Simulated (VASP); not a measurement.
# AgCl (Pm-3m) in VASP: notebook

The runs below take AgCl through electric field gradients, with PBEsol.

Program: VASP 6.6.1. These are calculated values, not measurements. Logs are shortened: lines on timing, memory, paths and dates and some standing lists are left out, and cuts for length are marked.

## Step 1: The cell of the first run

It takes space group Pm-3m (No. 221, cubic). The conventional cell has a = 3.364 Å, b = 3.364 Å, c = 3.364 Å, α = 90.00°, β = 90.00°, γ = 90.00°. Ag (site symmetry m-3m) has 8 Cl at 2.91 Å and 6 Ag at 3.36 Å within 3.8 Å. Cl (site symmetry m-3m) has 8 Ag at 2.91 Å and 6 Cl at 3.36 Å within 3.8 Å.

## Step 2: Electric field gradients, PBEsol (19.03 Å³/atom)

INCAR

```
SYSTEM = AgCl
PREC     = Accurate       ! precision mode
ENCUT    = 520            ! plane-wave cutoff, eV
EDIFF    = 1E-8           ! SCF threshold, eV
ISMEAR   = -1             ! smearing method
SIGMA    = 0.01           ! smearing width, eV
LREAL    = .False.        ! projectors in reciprocal space
LASPH    = .True.         ! aspherical terms in the spheres
NELM     = 80             ! most SCF steps
ALGO     = Normal         ! electronic algorithm
ISIF     = 2              ! what is computed and relaxed
LWAVE    = .False.        ! write WAVECAR
LCHARG   = .False.        ! write CHGCAR
GGA      = PS             ! functional
LEFG     = .True.       
NBANDS   = 16             ! bands
```

KPOINTS

```
Automatic mesh
0
Gamma
  9 9 9
  0 0 0
```

POSCAR

```
AgCl
1.0
    3.3638722485      0.0000000000      0.0000000000
    0.0000000000      3.3638722485      0.0000000000
    0.0000000000      0.0000000000      3.3638722485
Ag Cl
1 1
Direct
    0.0000000000      0.0000000000      0.0000000000
    0.5000000000      0.5000000000      0.5000000000
```

Potentials or basis: VASP PAW PBE potentials, release 64 (Ag, Cl).

Command:

```sh
$ cat potpaw_PBE.64/Ag/POTCAR potpaw_PBE.64/Cl/POTCAR > POTCAR
$ mpirun -np 1 vasp_std > vasp.out
```

OUTCAR:

```text
SYSTEM = AgCl
   PREC = Accurate
   ENCUT = 520
   EDIFF = 1E-8
   ISMEAR = -1
   LREAL = .False.
   LASPH = .True.
   NELM = 80
   ISIF = 2
   GGA = PS

 ion  position               nearest neighbor table
   1  0.000  0.000  0.000-   2 2.91   2 2.91   2 2.91   2 2.91   2 2.91   2 2.91   2 2.91   2 2.91

   2  0.500  0.500  0.500-   1 2.91   1 2.91   1 2.91   1 2.91   1 2.91   1 2.91   1 2.91   1 2.91

  LATTYP: Found a simple cubic cell.
 ALAT       =     3.3638722485

  Lattice vectors:

 A1 = (   3.3638722485,   0.0000000000,   0.0000000000)
 A2 = (   0.0000000000,   3.3638722485,   0.0000000000)
 A3 = (   0.0000000000,   0.0000000000,   3.3638722485)

Analysis of symmetry for initial positions (statically):
=====================================================================
 Subroutine PRICEL returns:
 Original cell was already a primitive cell.

 Routine SETGRP: Setting up the symmetry group for a
 simple cubic supercell.

 Subroutine GETGRP returns: Found 48 space group operations
 (whereof 48 operations were pure point group operations)
 out of a pool of 48 trial point group operations.

The static configuration has the point symmetry O_h .

Analysis of symmetry for dynamics (positions and initial velocities):
=====================================================================
 Subroutine PRICEL returns:
 Original cell was already a primitive cell.

 Routine SETGRP: Setting up the symmetry group for a
 simple cubic supercell.

 Subroutine GETGRP returns: Found 48 space group operations
 (whereof 48 operations were pure point group operations)
 out of a pool of 48 trial point group operations.

The dynamic configuration has the point symmetry O_h .

 Subroutine INISYM returns: Found 48 space group operations
 (whereof 48 operations are pure point group operations),
 and found     1 'primitive' translations

----------------------------------------------------------------------------------------

                                     Primitive cell

  volume of cell :      38.0644

  direct lattice vectors                    reciprocal lattice vectors
     3.363872248  0.000000000  0.000000000     0.297276450  0.000000000  0.000000000
     0.000000000  3.363872248  0.000000000     0.000000000  0.297276450  0.000000000
     0.000000000  0.000000000  3.363872248     0.000000000  0.000000000  0.297276450

  length of vectors
     3.363872248  3.363872248  3.363872248     0.297276450  0.297276450  0.297276450

  position of ions in fractional coordinates (direct lattice)
     0.000000000  0.000000000  0.000000000
     0.500000000  0.500000000  0.500000000

  ion indices of the primitive-cell ions
   primitive index   ion index
                 1           1
                 2           2

----------------------------------------------------------------------------------------

 KPOINTS: Automatic mesh

Automatic generation of k-mesh.
 Grid dimensions read from file:
 generate k-points for:    9    9    9

 Generating k-lattice:

  Cartesian coordinates                     Fractional coordinates (reciprocal lattice)
     0.033030717  0.000000000  0.000000000     0.111111111  0.000000000  0.000000000
     0.000000000  0.033030717  0.000000000     0.000000000  0.111111111  0.000000000
     0.000000000  0.000000000  0.033030717     0.000000000  0.000000000  0.111111111

  Length of vectors
     0.033030717  0.033030717  0.033030717

  Shift w.r.t. Gamma in fractional coordinates (k-lattice)
     0.000000000  0.000000000  0.000000000

 Subroutine IBZKPT returns following result:
 ===========================================

 Found     35 irreducible k-points:

 Following reciprocal coordinates:
            Coordinates               Weight
  0.000000  0.000000  0.000000      1.000000
  0.111111  0.000000  0.000000      6.000000
  0.222222  0.000000  0.000000      6.000000
  0.333333  0.000000  0.000000      6.000000
  0.444444  0.000000  0.000000      6.000000
  0.111111  0.111111  0.000000     12.000000
[... 16 lines left out ...]
  0.333333  0.333333  0.111111     24.000000
  0.444444  0.333333  0.111111     48.000000
 [... further k-points ...]
   k-points           NKPTS =     35   k-points in BZ     NKDIM =     35   number of bands    NBANDS=     16
   number of dos      NEDOS =    301   number of ions     NIONS =      2
   total plane-waves  NPLWV =  21952
   dimension x,y,z NGX =    28 NGY =   28 NGZ =   28
   dimension x,y,z NGXF=    56 NGYF=   56 NGZF=   56
   ions per type =               1   1
   NGX,Y,Z   is equivalent  to a cutoff of  13.84, 13.84, 13.84 a.u.
   NGXF,Y,Z  is equivalent  to a cutoff of  27.68, 27.68, 27.68 a.u.
 SYSTEM =  AgCl
   PREC   = accura    normal or accurate (medium, high low for compatibility)
   ISTART =      0    job   : 0-new  1-cont  2-samecut
   ICHARG =      2    charge: 1-file 2-atom 10-const
   ISPIN  =      1    spin polarized calculation?
   LNONCOLLINEAR =      F non collinear calculations
   LSORBIT =      F    spin-orbit coupling
   LASPH  =      T    aspherical Exc in radial PAW
   ENCUT  =  520.0 eV  38.22 Ry    6.18 a.u.   6.25  6.25  6.25*2*pi/ulx,y,z
   NELM   =     80;   NELMIN=  2; NELMDL= -5     # of ELM steps
   EDIFF  = 0.1E-07   stopping-criterion for ELM
   LREAL  =      F    real-space projection
   EDIFFG = 0.1E-06   stopping-criterion for IOM
   NSW    =      0    number of steps for IOM
   IBRION =     -1    ionic relax: 0-MD 1-quasi-New 2-CG
   NFREE  =      0    steps in history (QN), initial steepest desc. (CG)
   ISIF   =      2    stress and relaxation
   ISYM   =      2    0-nonsym 1-usesym 2-fastsym
   POTIM  = 0.5000    time-step for ionic-motion
   TEBEG  =    0.0;   TEEND  =   0.0 temperature during run
   PSTRESS=    0.0 pullay stress
   NELECT =      18.0000    total number of electrons
   NUPDOWN=      -1.0000    fix difference up-down
   EMIN   =  10.00;   EMAX   =-10.00  energy-range for DOS
   EFERMI =   0.00;   METHOD = LEGACY
   ISMEAR =    -1;   SIGMA  =   0.01  broadening in eV -4-tet -1-fermi 0-gaus
   EFERMI_NEDOS =   21; number of points for ismear=-14 and -15
   IALGO  =     38    algorithm
   IMIX   =      4    mixing-type and parameters
     AMIX     =   0.40;   BMIX     =  1.00
     AMIX_MAG =   1.60;   BMIX_MAG =  1.00
  volume/ion in A,a.u.               =      19.03       128.44
  Fermi-wavevector in a.u.,A,eV,Ry     =   1.275438  2.410229 22.133185  1.626743
  Thomas-Fermi vector in A             =   2.408151
   LORBIT       =      0    0 simple, 1 ext, 2 COOP (PROOUT), +10 PAW based schemes
   GGA     = PS    functional components
   LHFCALC =     F    Hartree Fock is set to
   AEXX    =    0.0000 exact exchange contribution
   IVDW    =     0    specifies the selected vdW correction
   LEPSILON=     F    determine dielectric tensor
   LRPA    =     F    only Hartree local field effects (RPA)
 non-spin polarized calculation
  energy-cutoff  :      520.00
  volume of cell :       38.06
 maximum number of plane-waves:      1039
 NGX is ok and might be reduce to    28

 number of electron      17.9999996 magnetization

 Free energy of the ion-electron system (eV)
  ---------------------------------------------------
  ext. energy  EPLUGINS =         0.00000000
  ---------------------------------------------------
  free energy    TOTEN  =        -5.81455234 eV

  energy without entropy =       -5.81455234  energy(sigma->0) =       -5.81455234

 E-fermi :   4.8396     XC(G=0): -10.9486

 val. band max:        4.5499774550   @ k =   0.4444   0.0000   0.0000
 cond. band min:       5.0178837795   @ k =   0.0000   0.0000   0.0000
 fundamental gap:      0.4679063246
 Fermi energy:         4.8396095811

 k-point     1 :       0.0000    0.0000    0.0000
  band No.  band energies     occupation
      1     -10.3890      2.00000
      2       1.5519      2.00000
      3       1.5519      2.00000
      4       2.6432      2.00000
      5       2.6432      2.00000
      6       2.6432      2.00000
[... 8 lines left out ...]
     15      18.5525      0.00000
     16      21.1219      0.00000
[... 419 lines left out ...]
 k-point    24 :       0.4444    0.3333    0.1111
  band No.  band energies     occupation
      1      -9.5357      2.00000
      2       0.0317      2.00000
      3       0.6539      2.00000
      4       1.9380      2.00000
      5       2.1165      2.00000
      6       2.3541      2.00000
[... 8 lines left out ...]
     15      18.7188      0.00000
     16      20.8685      0.00000

 [... further k-points ...]

------------------------ aborting loop because EDIFF is reached ----------------------------------------

  FORCE on cell =-STRESS in cart. coord.  units (eV):
  Direction    XX          YY          ZZ          XY          YZ          ZX
  --------------------------------------------------------------------------------------
  -------------------------------------------------------------------------------------
  Total       -0.4404539     -0.4404539     -0.4404539     -0.0000000      0.0000000     -0.0000000
  in kB      -18.5392686    -18.5392686    -18.5392686     -0.0000000      0.0000000     -0.0000000
  external PRESSURE =     -18.5392686 kB  Pullay stress =       0.0000000 kB

 VOLUME and BASIS-vectors are now :
 -----------------------------------------------------------------------------
  energy-cutoff  :      520.00
  volume of cell :       38.06
      direct lattice vectors                 reciprocal lattice vectors
     3.363872248  0.000000000  0.000000000     0.297276450  0.000000000  0.000000000
     0.000000000  3.363872248  0.000000000     0.000000000  0.297276450  0.000000000
     0.000000000  0.000000000  3.363872248     0.000000000  0.000000000  0.297276450

 POSITION                                       TOTAL-FORCE (eV/Angst)
 -----------------------------------------------------------------------------------
      0.00000      0.00000      0.00000         0.000000      0.000000      0.000000
      1.68194      1.68194      1.68194         0.000000      0.000000      0.000000
 -----------------------------------------------------------------------------------
    total drift:                               -0.000000      0.000000      0.000000

  FREE ENERGIE OF THE ION-ELECTRON SYSTEM (eV)
  ---------------------------------------------------
  free  energy   TOTEN  =        -5.8145523449 eV

  energy  without entropy=       -5.8145523449  energy(sigma->0) =       -5.81455234

 Electric field gradients (V/A^2)
---------------------------------------------------------------------
 ion       V_xx      V_yy      V_zz      V_xy      V_xz      V_yz
---------------------------------------------------------------------
   1       0.000     0.000    -0.000    -0.000    -0.000    -0.000
   2      -0.000    -0.000    -0.000     0.000    -0.000    -0.000
---------------------------------------------------------------------

 Electric field gradients after diagonalization (V/A^2)
 (convention: |V_zz| > |V_xx| > |V_yy|)
----------------------------------------------------------------------
 ion       V_xx      V_yy      V_zz     asymmetry (V_yy - V_xx)/ V_zz
----------------------------------------------------------------------
   1      -0.000     0.000     0.000       0.708
   2      -0.000    -0.000    -0.000      -0.194
----------------------------------------------------------------------

           NMR quadrupolar parameters

 Cq : quadrupolar parameter    Cq=e*Q*V_zz/h
 eta: asymmetry parameters     (V_yy - V_xx)/ V_zz
 Q  : nuclear electric quadrupole moment in mb (millibarn)
----------------------------------------------------------------------
 ion       Cq(MHz)       eta       Q (mb)
----------------------------------------------------------------------
   1       0.000       0.708       1.000
   2      -0.000      -0.194       1.000
----------------------------------------------------------------------
```

Run time: 9.3 s. Hardware: 1 thread of Intel Xeon 6975P-C (Granite Rapids), shared host; peak memory 0.16 GiB.

Results:

| Quantity | Value |
| --- | --- |
| Free energy | -5.8146 eV |
| Pressure | -1.9 GPa |
| Band gap on the k mesh | 0.47 eV (least direct gap 2.16 eV) |
| Largest electric field gradient by atom | under 0.05 V/Å² on every atom |

Caveat: semilocal functionals underestimate gaps, and a narrow one can read as zero; the PAW data sets were made with another functional, which shifts forces and pressure a little; an odd mesh through Γ misses points on the zone boundary, where band edges can lie.

(Continued in part 2 of 2.)
